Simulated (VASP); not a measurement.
# Mn3GeP (I4/mcm) in VASP: single point with PBE

Aim: the single point of Mn3GeP with PBE.

Program: VASP 6.6.1. These are calculated values, not measurements. Logs are shortened: lines on timing, memory, paths and dates and some standing lists are left out, and cuts for length are marked.

## (1) The cell of the first run

Symmetry: I4/mcm, No. 140, tetragonal system. Conventional cell: a = 5.628 Å, b = 5.628 Å, c = 8.440 Å, α = 90.00°, β = 90.00°, γ = 90.00°. Within 3.6 Å of Ge (site symmetry -42m) lie 12 Mn at 2.64 to 3.19 Å and 8 P at 3.52 Å. Mn (site symmetry m2m) has 2 P at 2.03 Å and 2 Ge at 2.64 Å within 2.7 Å. Mn (site symmetry 422) has 2 P at 2.11 Å and 4 Ge at 2.81 Å and 8 Mn at 2.93 Å within 3.0 Å. P (site symmetry 4/m) has 6 Mn at 2.03 to 2.11 Å within 2.7 Å.

## (2) Single point, PBE

The input, INCAR:

```
ALGO     = Normal         # electronic algorithm
EDIFF    = 1E-6           # SCF threshold, eV
ENCUT    = 520            # plane-wave cutoff, eV
GGA      = PE             # functional
ISIF     = 2              # what is computed and relaxed
ISMEAR   = -1             # smearing method
LASPH    = T              # aspherical terms in the spheres
LCHARG   = T              # write CHGCAR
LELF     = T              # ELF
LREAL    = F              # projectors in reciprocal space
LVHAR    = T            
LWAVE    = F              # write WAVECAR
NBANDS   = 69             # bands
NELM     = 100            # most SCF steps
PREC     = Accurate       # precision mode
SIGMA    = 0.1            # smearing width, eV
```

The input, KPOINTS:

```
k-points
0
Gamma
  8 8 8
```

The input, POSCAR:

```
Mn3GeP
1.0
    0.0000000000      5.6282530000      0.0000000000
    5.6282530000      0.0000000000      0.0000000000
    2.8141260000      2.8141260000     -4.2201430000
Ge Mn P
2 6 2
Direct
    0.7500000000      0.2500000000      0.5000000000
    0.2500000000      0.7500000000      0.5000000000
    0.7000000000      0.2000000000      0.0000000000
    0.2000000000      0.3000000000      0.0000000000
    0.3000000000      0.8000000000      0.0000000000
    0.8000000000      0.7000000000      0.0000000000
    0.2500000000      0.2500000000      0.5000000000
    0.7500000000      0.7500000000      0.5000000000
    0.0000000000      0.0000000000      0.0000000000
    0.5000000000      0.5000000000      0.0000000000
```

Potentials or basis: VASP PAW PBE potentials, release 64 (Ge_d, Mn_pv, P).

Run with:

```console
> cat potpaw_PBE.64/Ge_d/POTCAR potpaw_PBE.64/Mn_pv/POTCAR potpaw_PBE.64/P/POTCAR > POTCAR
> mpirun -np 1 vasp_std > vasp.out
```

OUTCAR:

```text
EDIFF = 1E-6
   ENCUT = 520
   GGA = PE
   ISIF = 2
   ISMEAR = -1
   LASPH = T
   LREAL = F
   NELM = 100
   PREC = Accurate

 ion  position               nearest neighbor table
   1  0.750  0.250  0.500-   3 2.64   4 2.64   6 2.64   5 2.64   7 2.81   8 2.81   8 2.81   7 2.81

   2  0.250  0.750  0.500-   5 2.64   6 2.64   4 2.64   3 2.64   7 2.81   8 2.81   7 2.81   8 2.81

   3  0.700  0.200  0.000-   9 2.03  10 2.03   1 2.64   2 2.64   6 2.87   4 2.87   6 2.87   4 2.87
                             8 2.93   7 2.93   7 2.93   8 2.93
   4  0.200  0.300  0.000-   9 2.03  10 2.03   1 2.64   2 2.64   5 2.87   3 2.87   5 2.87   3 2.87
                             7 2.93   7 2.93   8 2.93   8 2.93
   5  0.300  0.800  0.000-   9 2.03  10 2.03   2 2.64   1 2.64   6 2.87   4 2.87   4 2.87   6 2.87
                             7 2.93   8 2.93   7 2.93   8 2.93
   6  0.800  0.700  0.000-   9 2.03  10 2.03   1 2.64   2 2.64   5 2.87   3 2.87   3 2.87   5 2.87
                             8 2.93   8 2.93   7 2.93   7 2.93
   7  0.250  0.250  0.500-   9 2.11  10 2.11   1 2.81   2 2.81   2 2.81   1 2.81   4 2.93   4 2.93
                             5 2.93   3 2.93   5 2.93   3 2.93   6 2.93   6 2.93
   8  0.750  0.750  0.500-  10 2.11   9 2.11   1 2.81   2 2.81   1 2.81   2 2.81   6 2.93   6 2.93
                             5 2.93   3 2.93   3 2.93   5 2.93   4 2.93   4 2.93
   9  0.000  0.000  0.000-   3 2.03   4 2.03   5 2.03   6 2.03   8 2.11   7 2.11
  10  0.500  0.500  0.000-   3 2.03   4 2.03   5 2.03   6 2.03   7 2.11   8 2.11

  LATTYP: Found a body centered tetragonal cell.
 ALAT       =     5.6282530000
 C/A-ratio  =     1.4996280373

  Lattice vectors:

 A1 = (  -2.8141260000,   2.8141270000,   4.2201430000)
 A2 = (   2.8141270000,  -2.8141260000,   4.2201430000)
 A3 = (   2.8141260000,   2.8141260000,  -4.2201430000)

Analysis of symmetry for initial positions (statically):
=====================================================================
 Subroutine PRICEL returns:
 Original cell was already a primitive cell.

 Routine SETGRP: Setting up the symmetry group for a
 body centered tetragonal supercell.

 Subroutine GETGRP returns: Found 16 space group operations
 (whereof  8 operations were pure point group operations)
 out of a pool of 16 trial point group operations.

The static configuration has the point symmetry C_4h.
 The point group associated with its full space group is D_4h.

Analysis of symmetry for dynamics (positions and initial velocities):
=====================================================================
 Subroutine PRICEL returns:
 Original cell was already a primitive cell.

 Routine SETGRP: Setting up the symmetry group for a
 body centered tetragonal supercell.

 Subroutine GETGRP returns: Found 16 space group operations
 (whereof  8 operations were pure point group operations)
 out of a pool of 16 trial point group operations.

The dynamic configuration has the point symmetry C_4h.
 The point group associated with its full space group is D_4h.

 Subroutine INISYM returns: Found 16 space group operations
 (whereof  8 operations are pure point group operations),
 and found     1 'primitive' translations

----------------------------------------------------------------------------------------

                                     Primitive cell

  volume of cell :     133.6824

  direct lattice vectors                    reciprocal lattice vectors
     0.000000000  5.628253000  0.000000000     0.000000000  0.177675026  0.118479376
     5.628253000  0.000000000  0.000000000     0.177675026  0.000000000  0.118479376
     2.814126000  2.814126000 -4.220143000     0.000000000  0.000000000 -0.236958795

  length of vectors
     5.628253000  5.628253000  5.800708338     0.213555093  0.213555093  0.236958795

  position of ions in fractional coordinates (direct lattice)
     0.750000000  0.250000000  0.500000000
     0.250000000  0.750000000  0.500000000
     0.700000000  0.200000000  0.000000000
     0.200000000  0.300000000  0.000000000
     0.300000000  0.800000000  0.000000000
     0.800000000  0.700000000  0.000000000
     0.250000000  0.250000000  0.500000000
     0.750000000  0.750000000  0.500000000
     0.000000000  0.000000000  0.000000000
     0.500000000  0.500000000  0.000000000

  ion indices of the primitive-cell ions
   primitive index   ion index
                 1           1
                 2           2
                 3           3
                 4           4
                 5           5
                 6           6
                 7           7
                 8           8
                 9           9
                10          10

----------------------------------------------------------------------------------------

 KPOINTS: k-points

Automatic generation of k-mesh.
 Grid dimensions read from file:
 generate k-points for:    8    8    8

 Generating k-lattice:

  Cartesian coordinates                     Fractional coordinates (reciprocal lattice)
     0.000000000  0.022209378  0.014809922     0.125000000  0.000000000  0.000000000
     0.022209378  0.000000000  0.014809922     0.000000000  0.125000000  0.000000000
     0.000000000  0.000000000 -0.029619849     0.000000000  0.000000000  0.125000000

  Length of vectors
     0.026694387  0.026694387  0.029619849

  Shift w.r.t. Gamma in fractional coordinates (k-lattice)
     0.000000000  0.000000000  0.000000000

 Subroutine IBZKPT returns following result:
 ===========================================

 Found     59 irreducible k-points:

 Following reciprocal coordinates:
            Coordinates               Weight
  0.000000  0.000000  0.000000      1.000000
  0.125000  0.000000  0.000000      8.000000
  0.250000  0.000000  0.000000      8.000000
  0.375000  0.000000  0.000000      8.000000
  0.500000  0.000000  0.000000      4.000000
  0.125000  0.125000  0.000000      8.000000
[... 16 lines left out ...]
  0.250000  0.000000  0.125000      4.000000
  0.375000  0.000000  0.125000      8.000000
 [... further k-points ...]
   k-points           NKPTS =     59   k-points in BZ     NKDIM =     59   number of bands    NBANDS=     69
   number of dos      NEDOS =    301   number of ions     NIONS =     10
   total plane-waves  NPLWV =  84672
   dimension x,y,z NGX =    42 NGY =   42 NGZ =   48
   dimension x,y,z NGXF=    84 NGYF=   84 NGZF=   96
   ions per type =               2   6   2
   NGX,Y,Z   is equivalent  to a cutoff of  12.41, 12.41, 13.76 a.u.
   NGXF,Y,Z  is equivalent  to a cutoff of  24.81, 24.81, 27.51 a.u.
 SYSTEM =  unknown system
   PREC   = accura    normal or accurate (medium, high low for compatibility)
   ISTART =      0    job   : 0-new  1-cont  2-samecut
   ICHARG =      2    charge: 1-file 2-atom 10-const
   ISPIN  =      1    spin polarized calculation?
   LNONCOLLINEAR =      F non collinear calculations
   LSORBIT =      F    spin-orbit coupling
   LASPH  =      T    aspherical Exc in radial PAW
   ENCUT  =  520.0 eV  38.22 Ry    6.18 a.u.  10.46 10.46 10.79*2*pi/ulx,y,z
   NELM   =    100;   NELMIN=  2; NELMDL= -5     # of ELM steps
   EDIFF  = 0.1E-05   stopping-criterion for ELM
   LREAL  =      F    real-space projection
   EDIFFG = 0.1E-04   stopping-criterion for IOM
   NSW    =      0    number of steps for IOM
   IBRION =     -1    ionic relax: 0-MD 1-quasi-New 2-CG
   NFREE  =      0    steps in history (QN), initial steepest desc. (CG)
   ISIF   =      2    stress and relaxation
   ISYM   =      2    0-nonsym 1-usesym 2-fastsym
   POTIM  = 0.5000    time-step for ionic-motion
   TEBEG  =    0.0;   TEEND  =   0.0 temperature during run
   PSTRESS=    0.0 pullay stress
   NELECT =     116.0000    total number of electrons
   NUPDOWN=      -1.0000    fix difference up-down
   EMIN   =  10.00;   EMAX   =-10.00  energy-range for DOS
   EFERMI =   0.00;   METHOD = LEGACY
   ISMEAR =    -1;   SIGMA  =   0.10  broadening in eV -4-tet -1-fermi 0-gaus
   EFERMI_NEDOS =   21; number of points for ismear=-14 and -15
   IALGO  =     38    algorithm
   IMIX   =      4    mixing-type and parameters
     AMIX     =   0.40;   BMIX     =  1.00
     AMIX_MAG =   1.60;   BMIX_MAG =  1.00
  volume/ion in A,a.u.               =      13.37        90.21
  Fermi-wavevector in a.u.,A,eV,Ry     =   1.561479  2.950767 33.173934  2.438215
  Thomas-Fermi vector in A             =   2.664538
   LORBIT       =      0    0 simple, 1 ext, 2 COOP (PROOUT), +10 PAW based schemes
   GGA     = PE    functional components
   LHFCALC =     F    Hartree Fock is set to
   AEXX    =    0.0000 exact exchange contribution
   IVDW    =     0    specifies the selected vdW correction
   LEPSILON=     F    determine dielectric tensor
   LRPA    =     F    only Hartree local field effects (RPA)
 non-spin polarized calculation
  energy-cutoff  :      520.00
  volume of cell :      133.68
 maximum number of plane-waves:      3631
 NGX is ok and might be reduce to    42

 number of electron     115.9999991 magnetization

 Free energy of the ion-electron system (eV)
  ---------------------------------------------------
  ext. energy  EPLUGINS =         0.00000000
  ---------------------------------------------------
  free energy    TOTEN  =       -70.83925468 eV

  energy without entropy =      -70.37157535  energy(sigma->0) =      -70.60541501

 E-fermi :   8.7471     XC(G=0): -12.4455

 val. band max:        8.7468861197   @ k =   0.2500   0.2500   0.1250
 cond. band min:       8.7472258217   @ k =  -0.2500   0.0000   0.3750
 fundamental gap:      0.0003397020
 Fermi energy:         8.7470694093

 k-point     1 :       0.0000    0.0000    0.0000
  band No.  band energies     occupation
      1     -39.3083      2.00000
      2     -39.2020      2.00000
      3     -39.2020      2.00000
      4     -39.1973      2.00000
      5     -39.1390      2.00000
      6     -39.1287      2.00000
[... 61 lines left out ...]
     68      10.2666      0.00000
     69      10.3698      0.00000
[... 1654 lines left out ...]
     68      10.0248      0.00001
     69      11.3748      0.00000

 [... further k-points ...]

------------------------ aborting loop because EDIFF is reached ----------------------------------------

  FORCE on cell =-STRESS in cart. coord.  units (eV):
  Direction    XX          YY          ZZ          XY          YZ          ZX
  --------------------------------------------------------------------------------------
  -------------------------------------------------------------------------------------
  Total        8.1241096      8.1241096     -7.8402530     -0.0000000     -0.0000009     -0.0000009
  in kB       97.3670396     97.3670396    -93.9650321     -0.0000000     -0.0000111     -0.0000111
  external PRESSURE =      33.5896823 kB  Pullay stress =       0.0000000 kB

 VOLUME and BASIS-vectors are now :
 -----------------------------------------------------------------------------
  energy-cutoff  :      520.00
  volume of cell :      133.68
      direct lattice vectors                 reciprocal lattice vectors
     0.000000000  5.628253000  0.000000000     0.000000000  0.177675026  0.118479376
     5.628253000  0.000000000  0.000000000     0.177675026  0.000000000  0.118479376
     2.814126000  2.814126000 -4.220143000     0.000000000  0.000000000 -0.236958795

 POSITION                                       TOTAL-FORCE (eV/Angst)
 -----------------------------------------------------------------------------------
      2.81413      5.62825     -2.11007         0.000000      0.000000      0.000000
      5.62825      2.81413     -2.11007         0.000000     -0.000000     -0.000000
      1.12565      3.93978      0.00000        -1.372905     -1.372905      0.000000
      1.68848      1.12565      0.00000         1.372905     -1.372905      0.000000
      4.50260      1.68848      0.00000         1.372905      1.372905     -0.000000
      3.93978      4.50260      0.00000        -1.372905      1.372905     -0.000000
      2.81413      2.81413     -2.11007         0.000000     -0.000000      0.000000
      5.62825      5.62825     -2.11007         0.000000     -0.000000      0.000000
      0.00000      0.00000      0.00000         0.000000      0.000000     -0.000000
      2.81413      2.81413      0.00000         0.000000      0.000000     -0.000000
 -----------------------------------------------------------------------------------
    total drift:                                0.000000      0.000000      0.000000

  FREE ENERGIE OF THE ION-ELECTRON SYSTEM (eV)
  ---------------------------------------------------
  free  energy   TOTEN  =       -70.8392546815 eV

  energy  without entropy=      -70.3715753480  energy(sigma->0) =      -70.60541501
```

It took 23 min on 1 thread of Intel Xeon (Emerald Rapids), shared host; peak memory 0.55 GiB.

Results:

```
Free energy            : -70.8393 eV
Pressure               : 3.4 GPa
Largest force          : 1.942 eV/Å
Band gap on the k mesh : zero (bands 58 and 59 overlap by 0.22 eV)
```

Forces on the atoms (eV/Å):
```
Ge   0.000  0.000  0.000
Ge   0.000  0.000  0.000
Mn  -1.373 -1.373  0.000
Mn   1.373 -1.373  0.000
Mn   1.373  1.373  0.000
Mn  -1.373  1.373  0.000
Mn   0.000  0.000  0.000
Mn   0.000  0.000  0.000
P    0.000  0.000  0.000
P    0.000  0.000  0.000
```

Levels at points of the mesh, in eV from the Fermi level:
```tsv
k point	band 54	band 55	band 56	band 57	band 58	band 59	band 60	band 61	band 62	band 63
(0.00, 0.00, 0.00)	-0.78	-0.77	-0.35	-0.16	-0.14	-0.14	0.50	0.56	0.74	0.74
(0.50, 0.00, 0.00)	-0.54	-0.40	-0.40	-0.23	-0.23	0.07	0.07	0.74	0.74	0.94
(0.50, 0.50, 0.00)	-0.39	-0.35	-0.32	-0.16	0.08	0.10	0.22	0.45	0.72	0.84
(0.00, 0.00, 0.50)	-0.56	-0.32	-0.21	-0.21	-0.15	-0.11	0.16	0.40	0.64	0.64
```

Caveat: the stress differs along the axes, from -9 to 10 GPa; the run has no spin polarisation; forces of over 1 eV/Å act on the atoms, so gaps and moduli don't describe the material at rest.
